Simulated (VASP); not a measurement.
# Hf5F (P4/mmm) in VASP: single point with PBE

Aim: the single point of Hf5F with PBE.

Everything below comes from runs of VASP 6.6.1. Logs are shortened: lines on timing, memory, paths and dates and some standing lists are left out, and cuts for length are marked.

**1. The cell of the first run**

The structure is tetragonal, space group P4/mmm (No. 123). The conventional cell has a = 3.118 Å, b = 3.118 Å, c = 12.558 Å, α = 90.00°, β = 90.00°, γ = 90.00°. Within 4.0 Å of Hf (site symmetry 4mm) lie 12 Hf at 3.07 to 3.22 Å and 1 F at 3.94 Å. Hf (site symmetry 4mm) has 4 F at 2.85 Å and 9 Hf at 3.07 to 3.61 Å within 3.8 Å. Hf (site symmetry 4/mmm) has 12 Hf at 3.12 to 3.22 Å within 4.1 Å. Within 4.0 Å of F (site symmetry 4/mmm) lie 10 Hf at 2.85 to 3.94 Å and 4 F at 3.12 Å.

The cell was generated, and may not be a known phase.

**2. Single point, PBE**

INCAR

```
  ALGO = Fast
  EDIFF = 1E-6
  ENCUT = 520
  GGA = PE
  ISIF = 2
  ISMEAR = 0
  LASPH = True
  LCHARG = False
  LREAL = False
  LWAVE = False
  NBANDS = 38
  NELM = 100
  PREC = Accurate
  SIGMA = 0.1
```

KPOINTS

```
k-points
0
Gamma
  12 12 4
```

POSCAR

```
Hf5F
1.0
    3.1176740219      0.0000000000      0.0000000000
    0.0000000000      3.1176740219      0.0000000000
    0.0000000000      0.0000000000     12.5584728309
Hf F
5 1
Direct
    0.5000000000      0.5000000000      0.3136434329
    0.5000000000      0.5000000000      0.6863565671
    0.0000000000      0.0000000000      0.1435463767
    0.0000000000      0.0000000000      0.8564536233
    0.0000000000      0.0000000000      0.5000000000
    0.5000000000      0.5000000000      0.0000000000
```

Potentials or basis: VASP PAW PBE potentials, release 64 (Hf_pv, F).

Command:

```bash
$ cat potpaw_PBE.64/Hf_pv/POTCAR potpaw_PBE.64/F/POTCAR > POTCAR
$ mpirun -np 1 vasp_std > vasp.out
```

OUTCAR:

```text
EDIFF = 1E-6
   ENCUT = 520
   GGA = PE
   ISIF = 2
   ISMEAR = 0
   LASPH = True
   LREAL = False
   NELM = 100
   PREC = Accurate

 ion  position               nearest neighbor table
   1  0.500  0.500  0.314-   3 3.07   3 3.07   3 3.07   3 3.07   5 3.22   5 3.22   5 3.22   5 3.22

   2  0.500  0.500  0.686-   4 3.07   4 3.07   4 3.07   4 3.07   5 3.22   5 3.22   5 3.22   5 3.22

   3  0.000  0.000  0.144-   6 2.85   6 2.85   6 2.85   6 2.85   1 3.07   1 3.07   1 3.07   1 3.07
                             4 3.61
   4  0.000  0.000  0.856-   6 2.85   6 2.85   6 2.85   6 2.85   2 3.07   2 3.07   2 3.07   2 3.07
                             3 3.61
   5  0.000  0.000  0.500-   1 3.22   2 3.22   1 3.22   2 3.22   1 3.22   2 3.22   1 3.22   2 3.22

   6  0.500  0.500  0.000-   3 2.85   4 2.85   3 2.85   4 2.85   3 2.85   4 2.85   3 2.85   4 2.85

  LATTYP: Found a simple tetragonal cell.
 ALAT       =     3.1176740219
 C/A-ratio  =     4.0281545610

  Lattice vectors:

 A1 = (   3.1176740219,   0.0000000000,   0.0000000000)
 A2 = (   0.0000000000,   3.1176740219,   0.0000000000)
 A3 = (   0.0000000000,   0.0000000000,  12.5584728309)

Analysis of symmetry for initial positions (statically):
=====================================================================
 Subroutine PRICEL returns:
 Original cell was already a primitive cell.

 Routine SETGRP: Setting up the symmetry group for a
 simple tetragonal supercell.

 Subroutine GETGRP returns: Found 16 space group operations
 (whereof 16 operations were pure point group operations)
 out of a pool of 16 trial point group operations.

The static configuration has the point symmetry D_4h.

Analysis of symmetry for dynamics (positions and initial velocities):
=====================================================================
 Subroutine PRICEL returns:
 Original cell was already a primitive cell.

 Routine SETGRP: Setting up the symmetry group for a
 simple tetragonal supercell.

 Subroutine GETGRP returns: Found 16 space group operations
 (whereof 16 operations were pure point group operations)
 out of a pool of 16 trial point group operations.

The dynamic configuration has the point symmetry D_4h.

 Subroutine INISYM returns: Found 16 space group operations
 (whereof 16 operations are pure point group operations),
 and found     1 'primitive' translations

----------------------------------------------------------------------------------------

                                     Primitive cell

  volume of cell :     122.0670

  direct lattice vectors                    reciprocal lattice vectors
     3.117674022  0.000000000  0.000000000     0.320751943  0.000000000  0.000000000
     0.000000000  3.117674022  0.000000000     0.000000000  0.320751943  0.000000000
     0.000000000  0.000000000 12.558472831     0.000000000  0.000000000  0.079627516

  length of vectors
     3.117674022  3.117674022 12.558472831     0.320751943  0.320751943  0.079627516

  position of ions in fractional coordinates (direct lattice)
     0.500000000  0.500000000  0.313643433
     0.500000000  0.500000000  0.686356567
     0.000000000  0.000000000  0.143546377
     0.000000000  0.000000000  0.856453623
     0.000000000  0.000000000  0.500000000
     0.500000000  0.500000000  0.000000000

  ion indices of the primitive-cell ions
   primitive index   ion index
                 1           1
                 2           2
                 3           3
                 4           4
                 5           5
                 6           6

----------------------------------------------------------------------------------------

 KPOINTS: k-points

Automatic generation of k-mesh.
 Grid dimensions read from file:
 generate k-points for:   12   12    4

 Generating k-lattice:

  Cartesian coordinates                     Fractional coordinates (reciprocal lattice)
     0.026729329  0.000000000  0.000000000     0.083333333  0.000000000  0.000000000
     0.000000000  0.026729329  0.000000000     0.000000000  0.083333333  0.000000000
     0.000000000  0.000000000  0.019906879     0.000000000  0.000000000  0.250000000

  Length of vectors
     0.026729329  0.026729329  0.019906879

  Shift w.r.t. Gamma in fractional coordinates (k-lattice)
     0.000000000  0.000000000  0.000000000

 Subroutine IBZKPT returns following result:
 ===========================================

 Found     84 irreducible k-points:

 Following reciprocal coordinates:
            Coordinates               Weight
  0.000000  0.000000  0.000000      1.000000
  0.083333  0.000000  0.000000      4.000000
  0.166667  0.000000  0.000000      4.000000
  0.250000  0.000000  0.000000      4.000000
  0.333333  0.000000  0.000000      4.000000
  0.416667  0.000000  0.000000      4.000000
[... 16 lines left out ...]
  0.333333  0.333333  0.000000      4.000000
  0.416667  0.333333  0.000000      8.000000
 [... further k-points ...]
   k-points           NKPTS =     84   k-points in BZ     NKDIM =     84   number of bands    NBANDS=     38
   number of dos      NEDOS =    301   number of ions     NIONS =      6
   total plane-waves  NPLWV =  55296
   dimension x,y,z NGX =    24 NGY =   24 NGZ =   96
   dimension x,y,z NGXF=    48 NGYF=   48 NGZF=  192
   ions per type =               5   1
   NGX,Y,Z   is equivalent  to a cutoff of  12.80, 12.80, 12.71 a.u.
   NGXF,Y,Z  is equivalent  to a cutoff of  25.60, 25.60, 25.42 a.u.
 SYSTEM =  unknown system
   PREC   = accura    normal or accurate (medium, high low for compatibility)
   ISTART =      0    job   : 0-new  1-cont  2-samecut
   ICHARG =      2    charge: 1-file 2-atom 10-const
   ISPIN  =      1    spin polarized calculation?
   LNONCOLLINEAR =      F non collinear calculations
   LSORBIT =      F    spin-orbit coupling
   LASPH  =      T    aspherical Exc in radial PAW
   ENCUT  =  520.0 eV  38.22 Ry    6.18 a.u.   5.80  5.80 23.35*2*pi/ulx,y,z
   NELM   =    100;   NELMIN=  2; NELMDL= -5     # of ELM steps
   EDIFF  = 0.1E-05   stopping-criterion for ELM
   LREAL  =      F    real-space projection
   EDIFFG = 0.1E-04   stopping-criterion for IOM
   NSW    =      0    number of steps for IOM
   IBRION =     -1    ionic relax: 0-MD 1-quasi-New 2-CG
   NFREE  =      0    steps in history (QN), initial steepest desc. (CG)
   ISIF   =      2    stress and relaxation
   ISYM   =      2    0-nonsym 1-usesym 2-fastsym
   POTIM  = 0.5000    time-step for ionic-motion
   TEBEG  =    0.0;   TEEND  =   0.0 temperature during run
   PSTRESS=    0.0 pullay stress
   NELECT =      57.0000    total number of electrons
   NUPDOWN=      -1.0000    fix difference up-down
   EMIN   =  10.00;   EMAX   =-10.00  energy-range for DOS
   EFERMI =   0.00;   METHOD = LEGACY
   ISMEAR =     0;   SIGMA  =   0.10  broadening in eV -4-tet -1-fermi 0-gaus
   EFERMI_NEDOS =   21; number of points for ismear=-14 and -15
   IALGO  =     68    algorithm
   IMIX   =      4    mixing-type and parameters
     AMIX     =   0.40;   BMIX     =  1.00
     AMIX_MAG =   1.60;   BMIX_MAG =  1.00
  volume/ion in A,a.u.               =      20.34       137.29
  Fermi-wavevector in a.u.,A,eV,Ry     =   1.270088  2.400118 21.947867  1.613123
  Thomas-Fermi vector in A             =   2.403094
   LORBIT       =      0    0 simple, 1 ext, 2 COOP (PROOUT), +10 PAW based schemes
   GGA     = PE    functional components
   LHFCALC =     F    Hartree Fock is set to
   AEXX    =    0.0000 exact exchange contribution
   IVDW    =     0    specifies the selected vdW correction
   LEPSILON=     F    determine dielectric tensor
   LRPA    =     F    only Hartree local field effects (RPA)
 non-spin polarized calculation
 RMM-DIIS sequential band-by-band and
 Gauss-broadening in eV      SIGMA  =   0.10
  energy-cutoff  :      520.00
  volume of cell :      122.07
 maximum number of plane-waves:      3328
 NGX is ok and might be reduce to    24

 number of electron      57.0000001 magnetization

 Free energy of the ion-electron system (eV)
  ---------------------------------------------------
  ext. energy  EPLUGINS =         0.00000000
  ---------------------------------------------------
  free energy    TOTEN  =       -53.58410946 eV

  energy without entropy =      -53.55326090  energy(sigma->0) =      -53.56868518

 E-fermi :   4.7695     XC(G=0): -11.1355

 val. band max:        4.7679100809   @ k =   0.4167   0.0833   0.2500
 cond. band min:       4.7751713917   @ k =   0.5000   0.0000   0.2500
 fundamental gap:      0.0072613109
 Fermi energy:         4.7695198162

 k-point     1 :       0.0000    0.0000    0.0000
  band No.  band energies     occupation
      1     -26.3924      2.00000
      2     -26.3280      2.00000
      3     -25.9571      2.00000
      4     -25.9571      2.00000
      5     -25.9523      2.00000
      6     -25.9523      2.00000
[... 30 lines left out ...]
     37       7.8453      0.00000
     38       8.0779      0.00000

 k-point     2 :       0.0833    0.0000    0.0000
  band No.  band energies     occupation
      1     -26.3872      2.00000
      2     -26.3226      2.00000
      3     -25.9972      2.00000
      4     -25.9942      2.00000
      5     -25.9532      2.00000
      6     -25.9485      2.00000
[... 30 lines left out ...]
     37       7.6637      0.00000
     38       7.9321      0.00000

 k-point     3 :       0.1667    0.0000    0.0000
  band No.  band energies     occupation
      1     -26.3740      2.00000
      2     -26.3096      2.00000
      3     -26.1018      2.00000
      4     -26.0971      2.00000
      5     -25.9425      2.00000
      6     -25.9380      2.00000
[... 30 lines left out ...]
     37       7.3473      0.00000
[... 781 lines left out ...]
 k-point    23 :       0.3333    0.3333    0.0000
  band No.  band energies     occupation
      1     -26.3239      2.00000
      2     -26.3124      2.00000
      3     -26.2998      2.00000
      4     -26.2924      2.00000
      5     -26.2567      2.00000
      6     -26.2039      2.00000
[... 30 lines left out ...]
     37       7.1761      0.00000
     38       8.3595      0.00000

 k-point    24 :       0.4167    0.3333    0.0000
  band No.  band energies     occupation
      1     -26.3948      2.00000
      2     -26.3856      2.00000
      3     -26.3063      2.00000
      4     -26.2964      2.00000
      5     -26.2394      2.00000
      6     -26.1885      2.00000
[... 30 lines left out ...]
     37       8.3084      0.00000
     38       8.6112      0.00000

 [... further k-points ...]

------------------------ aborting loop because EDIFF is reached ----------------------------------------

  FORCE on cell =-STRESS in cart. coord.  units (eV):
  Direction    XX          YY          ZZ          XY          YZ          ZX
  --------------------------------------------------------------------------------------
  -------------------------------------------------------------------------------------
  Total       -0.4024335     -0.4024335     -0.4887505      0.0000000      0.0000000      0.0000000
  in kB       -5.2820986     -5.2820986     -6.4150424      0.0000000      0.0000000      0.0000000
  external PRESSURE =      -5.6597465 kB  Pullay stress =       0.0000000 kB

 VOLUME and BASIS-vectors are now :
 -----------------------------------------------------------------------------
  energy-cutoff  :      520.00
  volume of cell :      122.07
      direct lattice vectors                 reciprocal lattice vectors
     3.117674022  0.000000000  0.000000000     0.320751943  0.000000000  0.000000000
     0.000000000  3.117674022  0.000000000     0.000000000  0.320751943  0.000000000
     0.000000000  0.000000000 12.558472831     0.000000000  0.000000000  0.079627516

 POSITION                                       TOTAL-FORCE (eV/Angst)
 -----------------------------------------------------------------------------------
      1.55884      1.55884      3.93888        -0.000000      0.000000     -0.014596
      1.55884      1.55884      8.61959         0.000000      0.000000      0.014596
      0.00000      0.00000      1.80272         0.000000     -0.000000      0.022635
      0.00000      0.00000     10.75575        -0.000000     -0.000000     -0.022635
      0.00000      0.00000      6.27924        -0.000000     -0.000000      0.000000
      1.55884      1.55884      0.00000        -0.000000     -0.000000      0.000000
 -----------------------------------------------------------------------------------
    total drift:                                0.000000     -0.000000     -0.000000

  FREE ENERGIE OF THE ION-ELECTRON SYSTEM (eV)
  ---------------------------------------------------
  free  energy   TOTEN  =       -53.5841094601 eV

  energy  without entropy=      -53.5532609031  energy(sigma->0) =      -53.56868518
```

Wall time 14 min (1 thread of Oxide Virtual Turin-like, shared host); peak memory 0.4 GiB.

Results:

```yaml
Free_energy: -53.5841 eV
Pressure: -0.6 GPa
Largest_force: 0.023 eV/Å
Band_gap_on_the_k_mesh: zero (an odd number of electrons rules out a gap without spin polarisation)
```

Forces in eV/Å, atoms in the order of the input:
```
Hf   0.000  0.000 -0.015
Hf   0.000  0.000  0.015
Hf   0.000  0.000  0.023
Hf   0.000  0.000 -0.023
Hf   0.000  0.000  0.000
F    0.000  0.000  0.000
```

Stress tensor (GPa, compression positive):
```
-0.53  0.00  0.00
 0.00 -0.53  0.00
 0.00  0.00 -0.64
```

Caveat: spin-orbit coupling is left out, which moves the levels of the heavy elements.
